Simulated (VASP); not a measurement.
# SrO (P1) in VASP: relaxation of cell and atoms with PBEsol

Aim: the relaxation of cell and atoms of SrO with PBEsol.

All numbers are computed with VASP 6.6.1; they aren't measurements. Logs are shortened: lines on timing, memory, paths and dates and some standing lists are left out, and cuts for length are marked.

### 1 The cell of the first run

The typed cell holds 8 atoms: a = 8.441 Å, b = 4.175 Å, c = 4.986 Å, α = 90.97°, β = 89.37°, γ = 118.85°.

### 2 Relaxation of cell and atoms, PBEsol

The input, INCAR:

```
SYSTEM = SrO
  PREC = Accurate
  ENCUT = 600
  EDIFF = 1E-6
  ISMEAR = -1
  SIGMA = 0.05
  LREAL = .False.
  LASPH = .True.
  NELM = 80
  ALGO = Normal
  ISIF = 3
  LWAVE = .False.
  LCHARG = .False.
  GGA = PS
  IBRION = 2
  NSW = 100
  EDIFFG = -0.01
  KPAR = 4
```

The input, KPOINTS:

```
Automatic mesh
0
Gamma
  6 6 4
  0 0 0
```

The input, POSCAR:

```
SrO
1.0
    8.4402881320      0.1105502783      0.0464740896
   -2.0622023583      3.6302039140     -0.0351922155
    0.0280370049     -0.0328433702      4.9860872251
Sr O
4 4
Direct
    0.1712102731      0.6684662479      0.2549519151
    0.3326589021      0.3571396643      0.7574121817
    0.6721253021      0.6539680108      0.2554895788
    0.8290670616      0.3230325108      0.7478097477
    0.3250941290      0.3265516560      0.2533150872
    0.1658287231      0.6645286885      0.7469156437
    0.8320088273      0.3500406171      0.2513520172
    0.6685220851      0.6765511495      0.7504778093
```

Potentials or basis: VASP PAW PBE potentials, release 64 (Sr_sv, O).

On the command line:

```console
$ cat potpaw_PBE.64/Sr_sv/POTCAR potpaw_PBE.64/O/POTCAR > POTCAR
$ mpirun -np 4 vasp_std > vasp.out
```

OUTCAR:

```text
SYSTEM = SrO
   PREC = Accurate
   ENCUT = 600
   EDIFF = 1E-6
   ISMEAR = -1
   LREAL = .False.
   LASPH = .True.
   NELM = 80
   ISIF = 3
   GGA = PS
   IBRION = 2
   NSW = 100
   EDIFFG = -0.01

 ion  position               nearest neighbor table
   1  0.171  0.668  0.255-   5 2.35   5 2.41   6 2.45   7 2.51   6 2.53   2 3.35   2 3.42   4 3.52
                             2 3.53   2 3.56   4 3.58   3 4.18   3 4.24   3 4.26   3 4.30
   2  0.333  0.357  0.757-   6 2.32   5 2.48   8 2.48   5 2.51   6 2.53   1 3.35   1 3.42   1 3.53
                             3 3.54   3 3.54   1 3.56   4 4.18   4 4.19   4 4.26   4 4.36
   3  0.672  0.654  0.255-   7 2.25   8 2.47   8 2.52   7 2.55   5 2.57   4 3.41   4 3.41   4 3.44
                             2 3.54   2 3.54   4 3.54   1 4.18   1 4.24   1 4.26   1 4.30
   4  0.829  0.323  0.748-   8 2.36   8 2.44   7 2.48   6 2.49   7 2.51   3 3.41   3 3.41   3 3.44
                             1 3.52   3 3.54   1 3.58   2 4.18   2 4.19   2 4.26   2 4.36
   5  0.325  0.327  0.253-   1 2.35   1 2.41   2 2.48   2 2.51   3 2.57
   6  0.166  0.665  0.747-   2 2.32   1 2.45   4 2.49   2 2.53   1 2.53
   7  0.832  0.350  0.251-   3 2.25   4 2.48   1 2.51   4 2.51   3 2.55
   8  0.669  0.677  0.750-   4 2.36   4 2.44   3 2.47   2 2.48   3 2.52

  LATTYP: Found a triclinic cell.
 ALAT       =     6.4490458956
 B/A-ratio  =     0.6474136429
 C/A-ratio  =     1.3848382069
 COS(alpha) =     0.0019813860
 COS(beta)  =     0.4349115287
 COS(gamma) =     0.6343215831

  Lattice vectors:

 A1 = (   2.0341653534,  -3.5973605438,  -4.9508950096)
 A2 = (   2.0622023583,  -3.6302039140,   0.0351922155)
 A3 = (  -6.4061227786,  -3.7079108221,  -4.9973690992)

Analysis of symmetry for initial positions (statically):
=====================================================================
 Subroutine PRICEL returns:
 Original cell was already a primitive cell.

 Routine SETGRP: Setting up the symmetry group for a
 triclinic supercell.

 Subroutine GETGRP returns: Found  1 space group operations
 (whereof  1 operations were pure point group operations)
 out of a pool of  2 trial point group operations.

The static configuration has the point symmetry C_1 .

Analysis of symmetry for dynamics (positions and initial velocities):
=====================================================================
 Subroutine PRICEL returns:
 Original cell was already a primitive cell.

 Routine SETGRP: Setting up the symmetry group for a
 triclinic supercell.

 Subroutine GETGRP returns: Found  1 space group operations
 (whereof  1 operations were pure point group operations)
 out of a pool of  2 trial point group operations.

The dynamic configuration has the point symmetry C_1 .

[... 132 lines left out ...]
  Fermi-wavevector in a.u.,A,eV,Ry     =   1.221958  2.309166 20.315977  1.493182
  Thomas-Fermi vector in A             =   2.357122
   LORBIT       =      0    0 simple, 1 ext, 2 COOP (PROOUT), +10 PAW based schemes
   GGA     = PS    functional components
   LHFCALC =     F    Hartree Fock is set to
   AEXX    =    0.0000 exact exchange contribution
   IVDW    =     0    specifies the selected vdW correction
   LEPSILON=     F    determine dielectric tensor
   LRPA    =     F    only Hartree local field effects (RPA)
 conjugate gradient relaxation of ions
 non-spin polarized calculation
  energy-cutoff  :      600.00
  volume of cell :      153.90
 maximum number of plane-waves:      5168
 NGX is ok and might be reduce to    70

--------------------------------------- Ionic step        1  -------------------------------------------

 number of electron      64.0000001 magnetization

 Free energy of the ion-electron system (eV)
  ---------------------------------------------------
  ext. energy  EPLUGINS =         0.00000000
  ---------------------------------------------------
  free energy    TOTEN  =       -49.65157086 eV

  energy without entropy =      -49.65157086  energy(sigma->0) =      -49.65157086

------------------------ aborting loop because EDIFF is reached ----------------------------------------

  FORCE on cell =-STRESS in cart. coord.  units (eV):
  Direction    XX          YY          ZZ          XY          YZ          ZX
  --------------------------------------------------------------------------------------
  -------------------------------------------------------------------------------------
  Total        3.9641105      2.3087166      5.4849843     -2.7633002      0.5031259     -0.4579428
  in kB       41.2687263     24.0351001     57.1019181    -28.7675827      5.2378369     -4.7674546
  external PRESSURE =      40.8019148 kB  Pullay stress =       0.0000000 kB
[... 29 lines left out ...]
--------------------------------------- Ionic step        2  -------------------------------------------

 number of electron      64.0000004 magnetization

 E-fermi :   1.7471     XC(G=0):  -9.1256

 val. band max:        0.5714026088   @ k =   0.0000   0.0000   0.0000
 cond. band min:       3.0164590724   @ k =   0.0000   0.0000   0.0000
 fundamental gap:      2.4450564637
 Fermi energy:         1.7470815323

 k-point     1 :       0.0000    0.0000    0.0000
  band No.  band energies     occupation
      1     -31.7999      2.00000
      2     -31.7097      2.00000
      3     -31.6419      2.00000
      4     -31.5658      2.00000
      5     -15.4578      2.00000
      6     -15.3606      2.00000
[... 1052 lines left out ...]
  FREE ENERGIE OF THE ION-ELECTRON SYSTEM (eV)
  ---------------------------------------------------
  free  energy   TOTEN  =       -49.9113044239 eV

  energy  without entropy=      -49.9113044239  energy(sigma->0) =      -49.91130442

[... ionic steps 4 to 11 ...]

--------------------------------------- Ionic step       12  -------------------------------------------

 number of electron      64.0000008 magnetization

------------------------ aborting loop because EDIFF is reached ----------------------------------------
[... 79 lines left out ...]
--------------------------------------- Ionic step       14  -------------------------------------------

 number of electron      64.0000008 magnetization

 Free energy of the ion-electron system (eV)
  ---------------------------------------------------
  ext. energy  EPLUGINS =         0.00000000
  ---------------------------------------------------
  free energy    TOTEN  =       -49.96490673 eV

  energy without entropy =      -49.96490673  energy(sigma->0) =      -49.96490673

 E-fermi :   1.7416     XC(G=0):  -9.2682

 val. band max:        0.6775271475   @ k =   0.0000   0.0000   0.0000
 cond. band min:       3.2460181489   @ k =   0.0000   0.0000   0.0000
 fundamental gap:      2.5684910013
 Fermi energy:         1.7415546774

 k-point     1 :       0.0000    0.0000    0.0000
  band No.  band energies     occupation
      1     -31.5262      2.00000
      2     -31.4443      2.00000
      3     -31.3828      2.00000
      4     -31.3412      2.00000
      5     -15.4084      2.00000
      6     -15.3124      2.00000
[... 1010 lines left out ...]
  FREE ENERGIE OF THE ION-ELECTRON SYSTEM (eV)
  ---------------------------------------------------
  free  energy   TOTEN  =       -49.9649067320 eV

  energy  without entropy=      -49.9649067319  energy(sigma->0) =      -49.96490673

 reached required accuracy - stopping structural energy minimisation
```

CONTCAR:

```text
SrO
   1.00000000000000
     8.5014848329957111   -0.0099192325753102   -0.0005256554701769
    -2.1292345819662728    3.6736140742032535    0.0001449442296384
     0.0002153520529518    0.0000032249783229    5.1206264133129817
  Sr              O
     4     4
Direct
     0.1662513811548596    0.6700727632949202    0.2521061839471553
     0.3328771893073860    0.3378608759182529    0.7521142282203017
     0.6663203790619615    0.6671361126285584    0.2521641157877803
     0.8328662754318003    0.3350549118713074    0.7521921664376893
     0.3329253467639289    0.3378871007482006    0.2521606219520319
     0.1662412987274459    0.6703224884409774    0.7525660401518977
     0.8327966219244494    0.3343431710926355    0.2522311589320270
     0.6662368110281711    0.6676011209051425    0.7521894652711218

  0.00000000E+00  0.00000000E+00  0.00000000E+00
  0.00000000E+00  0.00000000E+00  0.00000000E+00
  0.00000000E+00  0.00000000E+00  0.00000000E+00
  0.00000000E+00  0.00000000E+00  0.00000000E+00
  0.00000000E+00  0.00000000E+00  0.00000000E+00
  0.00000000E+00  0.00000000E+00  0.00000000E+00
  0.00000000E+00  0.00000000E+00  0.00000000E+00
  0.00000000E+00  0.00000000E+00  0.00000000E+00
```

Wall time 36 min (4 MPI ranks of AMD EPYC 9755, shared host); peak memory 0.58 GiB.

What came out:

```
Free energy                           : -49.9649 eV
Relaxed volume                        : 19.98 Å³/atom
Relaxed cell                          : a = 8.501 Å, b = 4.246 Å, c = 5.121 Å, α = 90.00°, β = 90.00°, γ = 120.16°
Space group after relaxing (to 0.1 Å) : P6_3/mmc (No. 194)
Energy gained by relaxing             : 39.2 meV/atom
Ionic steps                           : 14
Pressure after relaxing               : 0.0 GPa
Largest force after relaxing          : 0.009 eV/Å
Band gap on the k mesh                : 2.57 eV
```

Forces on the atoms (eV/Å):
```
Sr   0.002  0.001  0.004
Sr   0.003 -0.005  0.003
Sr  -0.008  0.005  0.000
Sr  -0.003  0.000  0.000
O    0.001 -0.007  0.001
O   -0.001  0.003 -0.008
O    0.003  0.004  0.000
O    0.003 -0.001  0.000
```

The path:
```
step  energy change (eV)  largest force (eV/Å)  pressure (GPa)  volume (Å³)
   1              0.0000                1.3214            4.08       153.90
   2             -0.2497                0.2771           -2.15       165.01
   3             -0.2597                0.3290           -1.27       162.98
   4             -0.3003                0.1868           -0.21       160.37
   5             -0.3045                0.1785            0.30       159.25
   6             -0.3109                0.0807            0.06       159.69
   7             -0.3119                0.0602           -0.08       159.96
   8             -0.3126                0.0364            0.03       159.73
   9             -0.3127                0.0287            0.09       159.61
  10             -0.3130                0.0242           -0.02       159.86
  11             -0.3131                0.0229           -0.06       159.96
  12             -0.3132                0.0141           -0.01       159.85
  13             -0.3133                0.0130            0.02       159.77
  14             -0.3133                0.0093            0.00       159.82
```

Final structure:
```
CELL_PARAMETERS angstrom
8.50148 -0.00992 -0.00053
-2.12923 3.67361 0.00014
0.00022 0.00000 5.12063
ATOMIC_POSITIONS crystal
Sr 0.16625 0.67007 0.25211
Sr 0.33288 0.33786 0.75211
Sr 0.66632 0.66714 0.25216
Sr 0.83287 0.33505 0.75219
O 0.33293 0.33789 0.25216
O 0.16624 0.67032 0.75257
O 0.83280 0.33434 0.25223
O 0.66624 0.66760 0.75219
```

Caveat: the PAW data sets were made with another functional, which shifts forces and pressure a little. A k mesh can miss the band edges.
